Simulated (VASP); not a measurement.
# GeC2N4 (Pm) in VASP: single point with r2SCAN

Aim: the single point of GeC2N4 with r2SCAN.

Everything below comes from runs of VASP 6.6.1. Logs are shortened: lines on timing, memory, paths and dates and some standing lists are left out, and cuts for length are marked.

**1. The cell of the first run**

The structure is monoclinic, space group Pm (No. 6). Conventional cell: a = 6.875 Å, b = 2.645 Å, c = 6.894 Å, α = 90.00°, β = 117.66°, γ = 90.00°. Within 2.3 Å of Ge (site symmetry m) lie 4 N at 1.73 to 1.86 Å. Ge (site symmetry m) has 4 N at 1.76 to 1.82 Å within 2.3 Å. Within 1.9 Å of C (site symmetry m) lie 4 N at 1.40 to 1.54 Å. Within 2.0 Å of C (site symmetry m) lie 4 N at 1.49 to 1.56 Å. C (site symmetry m) has 4 N at 1.46 to 1.59 Å within 1.9 Å. C (site symmetry m) has 4 N at 1.40 to 1.59 Å within 1.9 Å. Within 1.9 Å of N (site symmetry m) lie 1 C at 1.46 Å and 2 Ge at 1.79 to 1.82 Å. Within 1.9 Å of N (site symmetry m) lie 3 C at 1.43 to 1.55 Å.

**2. Single point, r2SCAN**

Contents of POSCAR:

```
GeC2N4
1.0
    6.8740879010      0.0000000000     -0.1350501106
    0.0000000000      2.6453241247      0.0000000000
   -3.5542770132      0.0000000000      6.1771719098
Ge C N
2 4 8
Direct
    0.6195780980      0.5000000000      0.8481419535
    0.2224365819      0.5000000000      0.3895120683
    0.8093573666      0.0000000000      0.2499015278
    0.7736791387      0.0000000000      0.5767956926
    0.1743949567      0.5000000000      0.7761656575
    0.4080090081      0.0000000000      0.1628640159
    0.3171528548      0.5000000000      0.6801672459
    0.6509774611      0.0000000000      0.3226123765
    0.6912479353      0.5000000000      0.6294641501
    0.7427055744      0.0000000000      1.0283284188
    0.0257250420      0.0000000000      0.7180727385
    0.9391029873      0.5000000000      0.3401950104
    0.2739875594      0.0000000000      0.2587565077
    0.3516454356      0.5000000000      0.0190226365
```

Contents of INCAR.step1:

```
SYSTEM = GeC2N4
PREC     = Accurate       ! precision mode
ENCUT    = 520            ! plane-wave cutoff, eV
ISMEAR   = -1             ! smearing method
SIGMA    = 0.02           ! smearing width, eV
LREAL    = .False.        ! projectors in reciprocal space
LASPH    = .True.         ! aspherical terms in the spheres
NELM     = 100            ! most SCF steps
NBANDS   = 55             ! bands
GGA      = PE             ! functional
ALGO     = Normal         ! electronic algorithm
EDIFF    = 1E-4           ! SCF threshold, eV
LWAVE    = .True.         ! write WAVECAR
LCHARG   = .False.        ! write CHGCAR
```

Contents of INCAR.step2:

```
SYSTEM = GeC2N4
PREC     = Accurate       ! precision mode
ENCUT    = 520            ! plane-wave cutoff, eV
EDIFF    = 1E-7           ! SCF threshold, eV
ISMEAR   = -1             ! smearing method
SIGMA    = 0.02           ! smearing width, eV
LREAL    = .False.        ! projectors in reciprocal space
LASPH    = .True.         ! aspherical terms in the spheres
NELM     = 100            ! most SCF steps
ALGO     = Normal         ! electronic algorithm
ISIF     = 2              ! what is computed and relaxed
LWAVE    = .False.        ! write WAVECAR
LCHARG   = .False.        ! write CHGCAR
METAGGA  = R2SCAN         ! meta-GGA
LMIXTAU  = .True.       
NBANDS   = 55             ! bands
ISTART   = 1
```

Contents of KPOINTS:

```
regular mesh
0
Gamma
  4 8 4
  0 0 0
```

Potentials or basis: VASP PAW PBE potentials, release 64 (Ge_d, C, N).

On the command line:

```console
$ cat potpaw_PBE.64/Ge_d/POTCAR potpaw_PBE.64/C/POTCAR potpaw_PBE.64/N/POTCAR > POTCAR
$ cp INCAR.step1 INCAR
$ mpirun -np 1 vasp_std > vasp.out
$ cp INCAR.step2 INCAR
$ mpirun -np 1 vasp_std > vasp.out
```

OUTCAR:

```text
SYSTEM = GeC2N4
   PREC = Accurate
   ENCUT = 520
   EDIFF = 1E-7
   ISMEAR = -1
   LREAL = .False.
   LASPH = .True.
   NELM = 100
   ISIF = 2
   METAGGA = R2SCAN
   ISTART = 1

 ion  position               nearest neighbor table
   1  0.620  0.500  0.848-  10 1.73  10 1.73   7 1.79   9 1.86
   2  0.222  0.500  0.390-  13 1.76  13 1.76  12 1.79   7 1.82
   3  0.809  0.000  0.250-  10 1.40   8 1.43  12 1.54  12 1.54
   4  0.774  0.000  0.577-  11 1.49   8 1.55   9 1.56   9 1.56
   5  0.174  0.500  0.776-   7 1.46  14 1.52  11 1.59  11 1.59
   6  0.408  0.000  0.163-  13 1.40   8 1.46  14 1.59  14 1.59
   7  0.317  0.500  0.680-   5 1.46   1 1.79   2 1.82
   8  0.651  0.000  0.323-   3 1.43   6 1.46   4 1.55
   9  0.691  0.500  0.629-   4 1.56   4 1.56   1 1.86
  10  0.743  0.000  0.028-   3 1.40   1 1.73   1 1.73
  11  0.026  0.000  0.718-   4 1.49   5 1.59   5 1.59
  12  0.939  0.500  0.340-   3 1.54   3 1.54   2 1.79
  13  0.274  0.000  0.259-   6 1.40   2 1.76   2 1.76
  14  0.352  0.500  0.019-   5 1.52   6 1.59   6 1.59

  LATTYP: Found a simple monoclinic cell.
 ALAT       =     6.8754143877
 B/A-ratio  =     0.3847512274
 C/A-ratio  =     1.0027152683
 COS(beta)  =    -0.4642369712

  Lattice vectors:

 A1 = (   6.8740879010,   0.0000000000,  -0.1350501106)
 A2 = (   0.0000000000,  -2.6453241247,   0.0000000000)
 A3 = (  -3.3198108878,   0.0000000000,  -6.0421217992)

Analysis of symmetry for initial positions (statically):
=====================================================================
 Subroutine PRICEL returns:
 Original cell was already a primitive cell.

 Routine SETGRP: Setting up the symmetry group for a
 simple monoclinic supercell.

 Subroutine GETGRP returns: Found  2 space group operations
 (whereof  2 operations were pure point group operations)
 out of a pool of  4 trial point group operations.

The static configuration has the point symmetry C_1h.

Analysis of symmetry for dynamics (positions and initial velocities):
=====================================================================
 Subroutine PRICEL returns:
 Original cell was already a primitive cell.

 Routine SETGRP: Setting up the symmetry group for a
 simple monoclinic supercell.
[... 138 lines left out ...]
   TEBEG  =    0.0;   TEEND  =   0.0 temperature during run
   PSTRESS=    0.0 pullay stress
   NELECT =      84.0000    total number of electrons
   NUPDOWN=      -1.0000    fix difference up-down
   EMIN   =  10.00;   EMAX   =-10.00  energy-range for DOS
   EFERMI =   0.00;   METHOD = LEGACY
   ISMEAR =    -1;   SIGMA  =   0.02  broadening in eV -4-tet -1-fermi 0-gaus
   EFERMI_NEDOS =   21; number of points for ismear=-14 and -15
   IALGO  =     38    algorithm
   IMIX   =      4    mixing-type and parameters
     AMIX     =   0.40;   BMIX     =  1.00
     AMIX_MAG =   1.60;   BMIX_MAG =  1.00
  volume/ion in A,a.u.               =       7.93        53.53
  Fermi-wavevector in a.u.,A,eV,Ry     =   1.491600  2.818716 30.271217  2.224872
  Thomas-Fermi vector in A             =   2.604235
   LORBIT       =      0    0 simple, 1 ext, 2 COOP (PROOUT), +10 PAW based schemes
   METAGGA = R2SCAN    functional components
   LHFCALC =     F    Hartree Fock is set to
   AEXX    =    0.0000 exact exchange contribution
   IVDW    =     0    specifies the selected vdW correction
   LEPSILON=     F    determine dielectric tensor
   LRPA    =     F    only Hartree local field effects (RPA)
 non-spin polarized calculation
  energy-cutoff  :      520.00
  volume of cell :      111.06
 maximum number of plane-waves:      3020
 NGX is ok and might be reduce to    54
   NGX = 25   NGY =  9   NGZ = 27

 number of electron      83.9999994 magnetization

 Free energy of the ion-electron system (eV)
  ---------------------------------------------------
  ext. energy  EPLUGINS =         0.00000000
  ---------------------------------------------------
  free energy    TOTEN  =      -131.63802866 eV

  energy without entropy =     -131.63802866  energy(sigma->0) =     -131.63802866

 E-fermi :   7.7087     XC(G=0): -13.0629

 val. band max:        7.2992677713   @ k =   0.0000   0.0000   0.0000
 cond. band min:      10.0565269023   @ k =   0.0000   0.0000   0.0000
 fundamental gap:      2.7572591310
 Fermi energy:         7.7087095551

 k-point     1 :       0.0000    0.0000    0.0000
  band No.  band energies     occupation
      1     -18.7662      2.00000
      2     -18.7178      2.00000
      3     -18.4591      2.00000
      4     -18.4404      2.00000
      5     -18.3446      2.00000
      6     -18.3286      2.00000
[... 1357 lines left out ...]
     53      15.3982      0.00000
     54      15.8967      0.00000

 [... further k-points ...]

 [bands above 54 left out]

------------------------ aborting loop because EDIFF is reached ----------------------------------------

  FORCE on cell =-STRESS in cart. coord.  units (eV):
  Direction    XX          YY          ZZ          XY          YZ          ZX
  --------------------------------------------------------------------------------------
  -------------------------------------------------------------------------------------
  Total        0.7099016      0.4196207      0.6503112      0.0000000      0.0000000     -0.0927190
  in kB       10.2414732      6.0537033      9.3817857      0.0000000      0.0000000     -1.3376205
  external PRESSURE =       8.5589874 kB  Pullay stress =       0.0000000 kB

 VOLUME and BASIS-vectors are now :
 -----------------------------------------------------------------------------
  energy-cutoff  :      520.00
  volume of cell :      111.06
      direct lattice vectors                 reciprocal lattice vectors
     6.874087901  0.000000000 -0.135050111     0.147137119  0.000000000  0.084661086
     0.000000000  2.645324125  0.000000000     0.000000000  0.378025509  0.000000000
    -3.554277013  0.000000000  6.177171910     0.003216826  0.000000000  0.163737306

 POSITION                                       TOTAL-FORCE (eV/Angst)
 -----------------------------------------------------------------------------------
      1.24450      1.32266      5.15544         0.015096      0.000000      0.002695
      0.14461      1.32266      2.37604         0.000496      0.000000     -0.003521
      4.67537      0.00000      1.43438         0.031434      0.000000      0.035153
      3.26825      0.00000      3.45848        -0.008372      0.000000     -0.013961
     -1.55990      1.32266      4.77096        -0.051549      0.000000      0.000357
      2.22583      0.00000      0.95094         0.029154      0.000000     -0.053042
     -0.23737      1.32266      4.15868         0.008150      0.000000     -0.019020
      3.32822      0.00000      1.90492        -0.031953      0.000000      0.037419
      2.51441      1.32266      3.79496        -0.008222      0.000000     -0.009865
      5.00474      0.00000      0.07469         0.024072      0.000000     -0.031220
     -2.37539      0.00000      4.43218         0.014165      0.000000      0.013656
      5.24633      1.32266      1.97462        -0.005014      0.000000      0.026365
      0.96372      0.00000      1.56138        -0.027651      0.000000      0.000122
      2.34963      1.32266      0.07002         0.010195      0.000000      0.014861
 -----------------------------------------------------------------------------------
    total drift:                               -0.006011     -0.000000     -0.008968

  FREE ENERGIE OF THE ION-ELECTRON SYSTEM (eV)
  ---------------------------------------------------
  free  energy   TOTEN  =      -131.6380286581 eV

  energy  without entropy=     -131.6380286581  energy(sigma->0) =     -131.63802866
```

Wall time 11 min (1 thread of AMD EPYC 9R45 (Zen 5), shared host); peak memory 0.37 GiB.

Results:

```yaml
Free_energy: -131.6380 eV
Pressure: 0.9 GPa
Largest_force: 0.061 eV/Å
Band_gap_on_the_k_mesh: 2.76 eV
```

Forces on the atoms (eV/Å):
```
Ge   0.015  0.000  0.003
Ge   0.000  0.000 -0.004
C    0.031  0.000  0.035
C   -0.008  0.000 -0.014
C   -0.052  0.000  0.000
C    0.029  0.000 -0.053
N    0.008  0.000 -0.019
N   -0.032  0.000  0.037
N   -0.008  0.000 -0.010
N    0.024  0.000 -0.031
N    0.014  0.000  0.014
N   -0.005  0.000  0.026
N   -0.028  0.000  0.000
N    0.010  0.000  0.015
```

Levels at points of the mesh, in eV from the valence-band top:
```
           k point  band 38  band 39  band 40  band 41  band 42  band 43  band 44  band 45  band 46  band 47
(0.00, 0.00, 0.00)    -1.43    -0.92    -0.43    -0.25     0.00     2.76     2.95     3.28     3.73     4.77
(0.50, 0.00, 0.00)    -1.79    -1.21    -0.62    -0.13    -0.08     2.83     3.15     3.31     4.33     4.92
(0.00, 0.50, 0.00)    -2.32    -1.93    -1.82    -1.63    -1.44     3.18     3.60     4.90     5.82     6.18
(0.50, 0.50, 0.00)    -2.24    -2.09    -1.75    -1.41    -1.03     3.12     4.22     4.60     5.01     5.41
(0.00, 0.00, 0.50)    -1.86    -1.56    -0.46    -0.15    -0.08     2.95     3.10     3.38     4.34     5.12
(0.50, 0.00, 0.50)    -1.98    -1.60    -0.31    -0.12    -0.06     2.97     3.14     3.27     4.21     4.89
(0.00, 0.50, 0.50)    -2.06    -1.86    -1.71    -1.39    -0.98     3.05     4.12     4.45     5.04     5.86
(0.50, 0.50, 0.50)    -2.41    -2.08    -1.71    -1.64    -1.14     3.45     4.01     4.59     5.29     5.76
```

Caveat: the PAW data sets were made with another functional, which shifts forces and pressure a little. A k mesh can miss the band edges.
